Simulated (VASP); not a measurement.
# TaS2 in VASP: further runs

TaS2 is run at these levels: PBE+D3(BJ); tasks: single point.

Program: VASP 6.6.1. These are calculated values, not measurements. Logs are shortened: lines on timing, memory, paths and dates and some standing lists are left out, and cuts for length are marked.

## (1) The cell of the first run

The cell holds a slab with vacuum, 3 atoms: a = 3.537 Å, b = 3.537 Å, c = 32.000 Å, α = 90.00°, β = 90.00°, γ = 120.00°.

## (2) Single point, PBE+D3(BJ)

Contents of INCAR:

```
PREC     = Accurate       # precision mode
ENCUT    = 400            # plane-wave cutoff, eV
EDIFF    = 1E-6           # SCF threshold, eV
ISMEAR   = 0              # smearing method
SIGMA    = 0.1            # smearing width, eV
LREAL    = False          # projectors in reciprocal space
LASPH    = True           # aspherical terms in the spheres
NELM     = 120            # most SCF steps
ALGO     = Normal         # electronic algorithm
ISIF     = 2              # what is computed and relaxed
LWAVE    = False          # write WAVECAR
LCHARG   = True           # write CHGCAR
LDIPOL   = True         
IDIPOL   = 3            
DIPOL    = 0.5 0.5 0.500
GGA      = PE             # functional
IVDW     = 12             # dispersion correction
LELF     = True           # ELF
LVHAR    = True         
LVACPOTAV= True         
NBANDS   = 18             # bands
GGA_COMPAT= False        
NELMDL   = -8
```

Contents of KPOINTS:

```
Automatic mesh
0
Gamma
  6 6 1
```

Contents of POSCAR:

```
TaS2
1.0
    3.5367752000      0.0000000000      0.0000000000
   -1.7683876000      3.0629371707      0.0000000000
    0.0000000000      0.0000000000     32.0000000000
Ta S
1 2
Direct
    0.0000000000      0.0000000000      0.5000000000
    0.3333333333      0.6666666667      0.5518812755
    0.3333333333      0.6666666667      0.4481187245
```

Potentials or basis: VASP PAW PBE potentials, release 64 (Ta_pv, S).

Run with:

```console
> cat potpaw_PBE.64/Ta_pv/POTCAR potpaw_PBE.64/S/POTCAR > POTCAR
> mpirun -np 1 vasp_std > vasp.out
```

OUTCAR:

```text
PREC = Accurate
   ENCUT = 400
   EDIFF = 1E-6
   ISMEAR = 0
   LREAL = False
   LASPH = True
   NELM = 120
   ISIF = 2
   GGA = PE
   IVDW = 12
   NELMDL = -8
 IVDW          = 12

 ion  position               nearest neighbor table
   1  0.000  0.000  0.500-   2 2.63   3 2.63   2 2.63   3 2.63   2 2.63   3 2.63
   2  0.333  0.667  0.552-   1 2.63   1 2.63   1 2.63
   3  0.333  0.667  0.448-   1 2.63   1 2.63   1 2.63

  LATTYP: Found a hexagonal cell.
 ALAT       =     3.5367752000
 C/A-ratio  =     9.0477902017

  Lattice vectors:

 A1 = (   3.5367752000,   0.0000000000,   0.0000000000)
 A2 = (  -1.7683876000,   3.0629371707,   0.0000000000)
 A3 = (   0.0000000000,   0.0000000000,  32.0000000000)

Analysis of symmetry for initial positions (statically):
=====================================================================
 Subroutine PRICEL returns:
 Original cell was already a primitive cell.

 Routine SETGRP: Setting up the symmetry group for a
 hexagonal supercell.

 Subroutine GETGRP returns: Found 12 space group operations
 (whereof 12 operations were pure point group operations)
 out of a pool of 24 trial point group operations.

The static configuration has the point symmetry D_3h.

Analysis of symmetry for dynamics (positions and initial velocities):
=====================================================================
 Subroutine PRICEL returns:
 Original cell was already a primitive cell.

 Routine SETGRP: Setting up the symmetry group for a
 hexagonal supercell.

 Subroutine GETGRP returns: Found 12 space group operations
 (whereof 12 operations were pure point group operations)
 out of a pool of 24 trial point group operations.

The dynamic configuration has the point symmetry D_3h.

 Subroutine INISYM returns: Found 12 space group operations
 (whereof 12 operations are pure point group operations),
 and found     1 'primitive' translations

----------------------------------------------------------------------------------------

                                     Primitive cell

  volume of cell :     346.6534

  direct lattice vectors                    reciprocal lattice vectors
     3.536775200  0.000000000  0.000000000     0.282743444  0.163242003  0.000000000
    -1.768387600  3.062937171  0.000000000     0.000000000  0.326484007  0.000000000
     0.000000000  0.000000000 32.000000000     0.000000000  0.000000000  0.031250000

  length of vectors
     3.536775200  3.536775200 32.000000000     0.326484007  0.326484007  0.031250000

[... 70 lines left out ...]
   ISIF   =      2    stress and relaxation
   ISYM   =      2    0-nonsym 1-usesym 2-fastsym
   POTIM  = 0.5000    time-step for ionic-motion
   TEBEG  =    0.0;   TEEND  =   0.0 temperature during run
   PSTRESS=    0.0 pullay stress
   NELECT =      23.0000    total number of electrons
   NUPDOWN=      -1.0000    fix difference up-down
   EMIN   =  10.00;   EMAX   =-10.00  energy-range for DOS
   EFERMI =   0.00;   METHOD = LEGACY
   ISMEAR =     0;   SIGMA  =   0.10  broadening in eV -4-tet -1-fermi 0-gaus
   EFERMI_NEDOS =   21; number of points for ismear=-14 and -15
   IALGO  =     38    algorithm
   IMIX   =      4    mixing-type and parameters
     AMIX     =   0.40;   BMIX     =  1.00
     AMIX_MAG =   1.60;   BMIX_MAG =  1.00
  volume/ion in A,a.u.               =     115.55       779.78
  Fermi-wavevector in a.u.,A,eV,Ry     =   0.662754  1.252423  5.976260  0.439243
  Thomas-Fermi vector in A             =   1.735921
   LORBIT       =      0    0 simple, 1 ext, 2 COOP (PROOUT), +10 PAW based schemes
   GGA     = PE    functional components
   LHFCALC =     F    Hartree Fock is set to
   AEXX    =    0.0000 exact exchange contribution
   IVDW    =    12    specifies the selected vdW correction
   LEPSILON=     F    determine dielectric tensor
   LRPA    =     F    only Hartree local field effects (RPA)
 non-spin polarized calculation
 Gauss-broadening in eV      SIGMA  =   0.10
  energy-cutoff  :      400.00
  volume of cell :      346.65
 maximum number of plane-waves:      6328
 NGX is ok and might be reduce to    24
   NGX = 11   NGY = 11   NGZ =105

 dipolmoment           0.000000      0.000000      0.000000 electrons x Angstroem

 number of electron      22.9999999 magnetization

 dipolmoment           0.000000      0.000000     -0.000000 electrons x Angstroem

 Free energy of the ion-electron system (eV)
  ---------------------------------------------------
  ext. energy  EPLUGINS =         0.00000000
  ---------------------------------------------------
  free energy    TOTEN  =       -22.58864441 eV

  energy without entropy =      -22.56330359  energy(sigma->0) =      -22.57597400

 E-fermi :  -4.1199     XC(G=0):  -2.2424

 val. band max:       -4.1682048061   @ k =   0.1667   0.1667   0.0000
 cond. band min:      -4.0972077303   @ k =   0.3333   0.1667   0.0000
 fundamental gap:      0.0709970757
 Fermi energy:        -4.1199416026

 k-point     1 :       0.0000    0.0000    0.0000
  band No.  band energies     occupation
      1     -39.2257      2.00000
      2     -39.2136      2.00000
      3     -39.2136      2.00000
      4     -17.3044      2.00000
      5     -16.2395      2.00000
      6      -9.0760      2.00000
[... 124 lines left out ...]
      5     -15.7164      2.00000
      6      -8.2781      2.00000
[... 10 lines left out ...]
     17       1.9053      0.00000
     18       2.4162      0.00000

------------------------ aborting loop because EDIFF is reached ----------------------------------------

 Edisp (eV)   -0.73576

 E8    (eV) :    -0.3353

  FORCE on cell =-STRESS in cart. coord.  units (eV):
  Direction    XX          YY          ZZ          XY          YZ          ZX
  --------------------------------------------------------------------------------------
  -------------------------------------------------------------------------------------
  Total      -7.47850    -7.47850    -7.11331     0.00000     0.00000    -0.00000
  in kB     -34.56444   -34.56444   -32.87658     0.00000     0.00000    -0.00000
  external pressure =      -34.00 kB  Pullay stress =        0.00 kB

 VOLUME and BASIS-vectors are now :
 -----------------------------------------------------------------------------
  energy-cutoff  :      400.00
  volume of cell :      346.65
      direct lattice vectors                 reciprocal lattice vectors
     3.536775200  0.000000000  0.000000000     0.282743444  0.163242003  0.000000000
    -1.768387600  3.062937171  0.000000000     0.000000000  0.326484007  0.000000000
     0.000000000  0.000000000 32.000000000     0.000000000  0.000000000  0.031250000

 POSITION                                       TOTAL-FORCE (eV/Angst)
 -----------------------------------------------------------------------------------
      0.00000      0.00000     16.00000         0.000000      0.000000      0.000000
     -0.00000      2.04196     17.66020        -0.000000      0.000000     -2.135493
     -0.00000      2.04196     14.33980        -0.000000     -0.000000      2.135493
 -----------------------------------------------------------------------------------
    total drift:                                0.000000     -0.000000     -0.000000

  FREE ENERGIE OF THE ION-ELECTRON SYSTEM (eV)
  ---------------------------------------------------
  free  energy   TOTEN  =       -23.3244090396 eV

  energy  without entropy=      -23.2990682231  energy(sigma->0) =      -23.31173863

 vacuum level on the upper side and lower side of the slab         1.830         1.830
```

OSZICAR:

```text
N       E                     dE             d eps       ncg     rms          rms(c)
DAV:   1     0.119106472241E+03    0.11911E+03   -0.85706E+03   316   0.719E+02
DAV:   2    -0.753364563700E+01   -0.12664E+03   -0.12474E+03   340   0.161E+02
DAV:   3    -0.245270547006E+02   -0.16993E+02   -0.16922E+02   372   0.584E+01
[... 17 lines left out ...]
DAV:  21    -0.225886298670E+02   -0.26708E-04   -0.55462E-07   260   0.233E-03    0.190E-03
DAV:  22    -0.225886389219E+02   -0.90548E-05   -0.27586E-07   252   0.151E-03    0.870E-04
DAV:  23    -0.225886418029E+02   -0.28810E-05   -0.48965E-08   186   0.688E-04    0.168E-04
DAV:  24    -0.225886438424E+02   -0.20395E-05   -0.56992E-08   202   0.586E-04    0.209E-04
DAV:  25    -0.225886444069E+02   -0.56444E-06   -0.76504E-09   154   0.325E-04
   1 F= -.23324409E+02 E0= -.23311739E+02  d E =-.253408E-01
```

Run time: 92 s. Hardware: 1 thread of Intel Xeon 8481C, shared host; peak memory 0.33 GiB.

Results:

| Property | Result |
| --- | --- |
| Free energy | -23.3244 eV |
| Largest force | 2.135 eV/Å |
| Band gap on the k mesh | zero (an odd number of electrons rules out a gap without spin polarisation) |
| Dispersion energy per atom | -0.245 eV |

Forces in eV/Å, atoms in the order of the input:
```
Ta   0.000  0.000  0.000
S    0.000  0.000 -2.135
S    0.000  0.000  2.135
```

Caveat: spin-orbit coupling is left out, which moves the levels of the heavy elements; an odd number of electrons without spin polarisation forces a metal; a magnetic or distorted state may lie lower.

## (3) Single point, PBE+D3(BJ)

This run uses another cell than the first one.

Contents of INCAR:

```
ALGO = Normal
DIPOL = 0.5 0.5 0.500
EDIFF = 1E-6
ENCUT = 400
GGA = PE
GGA_COMPAT = False
IDIPOL = 3
ISIF = 2
ISMEAR = 0
IVDW = 12
LASPH = True
LCHARG = False
LDIPOL = True
LREAL = False
LWAVE = False
NBANDS = 18
NELM = 120
NELMDL = -8
PREC = Accurate
SIGMA = 0.1
```

Contents of KPOINTS:

```
k-points
0
Gamma
  15 15 1
```

Contents of POSCAR:

```
TaS2
1.0
    3.3122894114      0.0000000000      0.0000000000
   -1.6561447057      2.8685267749      0.0000000000
    0.0000000000      0.0000000000     32.0000000000
Ta S
1 2
Direct
    0.0000000000      0.0000000000      0.5000000000
    0.3333333333      0.6666666667      0.5489533085
    0.3333333333      0.6666666667      0.4510466915
```

Potentials or basis: VASP PAW PBE potentials, release 64 (Ta_pv, S).

Run with:

```console
> cat potpaw_PBE.64/Ta_pv/POTCAR potpaw_PBE.64/S/POTCAR > POTCAR
> mpirun -np 1 vasp_std > vasp.out
```

Wall time 3.7 min (1 thread of Intel Xeon (Emerald Rapids), shared host); peak memory 0.38 GiB.

Results (log left out):

```
Free energy                : -24.0791 eV
Largest force              : 0.008 eV/Å
Band gap on the k mesh     : zero (an odd number of electrons rules out a gap without spin polarisation)
Dispersion energy per atom : -0.288 eV
```

Forces in eV/Å, atoms in the order of the input:
```
Ta   0.000  0.000  0.000
S    0.000  0.000  0.008
S    0.000  0.000 -0.008
```

Levels at points of the mesh, in eV from the Fermi level:
```tsv
k point	band 9	band 10	band 11	band 12	band 13	band 14
(0.00, 0.00, 0.00)	-1.59	-1.25	-1.25	0.98	3.32	3.32
```

Caveat: spin-orbit coupling is left out, which moves the levels of the heavy elements; an odd number of electrons without spin polarisation forces a metal; a magnetic or distorted state may lie lower.

The gap in the log of VASP goes by the Fermi energy; the results here count the filled bands.